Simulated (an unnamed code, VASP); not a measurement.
## One calculation of AlNi, two programs

File INCAR:

```
SYSTEM = AlNi
PREC     = Accurate       ! precision mode
ENCUT    = 520            ! plane-wave cutoff, eV
EDIFF    = 1E-7           ! SCF threshold, eV
ISMEAR   = 0              ! smearing method
SIGMA    = 0.15           ! smearing width, eV
LREAL    = .False.        ! projectors in reciprocal space
LASPH    = .True.         ! aspherical terms in the spheres
NELM     = 60             ! most SCF steps
ALGO     = Fast           ! electronic algorithm
ISIF     = 2              ! what is computed and relaxed
LWAVE    = .False.        ! write WAVECAR
LCHARG   = .False.        ! write CHGCAR
GGA      = PS             ! functional
NBANDS   = 14             ! bands
```

File KPOINTS:

```
regular mesh
0
Gamma
  16 16 16
  0 0 0
```

POSCAR

```
AlNi
1.0
    2.8618233745      0.0000000000      0.0000000000
    0.0000000000      2.8618233745      0.0000000000
    0.0000000000      0.0000000000      2.8618233745
Al Ni
1 1
Direct
   -0.0331956196     -0.0331956196      0.0000000000
    0.5152601295      0.5152601295      0.5000000000
```

Input for the unnamed code:

```yaml
crystal:
  lattice:
    - [2.8618233745, 0.0, 0.0]
    - [0.0, 2.8618233745, 0.0]
    - [0.0, 0.0, 2.8618233745]
  atoms:
    - { symbol: Al, position: [-0.0331956196, -0.0331956196, 0.0] }
    - { symbol: Ni, position: [0.5152601295, 0.5152601295, 0.5] }
basis:
  ecutwfc: 520.0
kpoints:
  mp_grid: { grid: [16, 16, 16] }
hamiltonian:
  xc: pbesol
  pseudopotentials: { kind: paw, paw: { folder: soft_1 } }
scf:
  occupations: { method: gaussian, width: 0.15 }
output:
  forces: true
  stress: true
  eigenvalues: true
```

Change from the starting cell: mode 4 frozen in at -0.095 Å and mode 5 at -0.095 Å (largest displacements).

Alike in both runs: task single point; functional PBEsol; k mesh 16 × 16 × 16; occupations gaussian, width 0.15 eV; no spin polarisation.

```csv
,VASP,unnamed code
version,VASP 6.6.1,unnamed code
potentials or method,"VASP PAW PBE potentials, release 64 (Al, Ni)","scalar-relativistic, plane waves, PAW"
plane-wave cutoff (eV),520,520
valence electrons in the cell,13,21
```

VASP gave:

```
gap on the k mesh at the Fermi level (eV)                     : none
pressure (GPa)                                                : 2.9
traceless stress, the component that is largest in VASP (GPa) : 2.92
rms of the force components (eV/Å)                            : 0.754
```

Q: What did the unnamed code give for the same quantities?

A: gap on the k mesh at the Fermi level (eV): none; pressure (GPa): 2.7; traceless stress, the component that is largest in VASP (GPa): 2.90; rms of the force components (eV/Å): 0.748.

VASP's potentials were made for PBE, not for PBEsol, and the unnamed code warns of the same on its side. Atom by atom the forces differ by 0.006 eV/Å (rms over components). A gap of «none» marks a metal or a gap that the smearing closes. VASP's potentials hold 13 valence electrons a cell and the unnamed code's 21, so a difference there can come from the potentials and not from the codes.

How long it took:

- unnamed code: 27 s of wall time on 2 threads of an Arm Neoverse N1, started by `dft run input.yaml --threads 2 --pin off --max-ram 4096MiB --backend cpu --events-out ev --progress --plain --runs-dir out`.

Each time is that of a single run on a host shared with other jobs, which can slow it. A run may also have computed things that aren't shown. The unnamed code was a development build. These times show the scale of the cost.
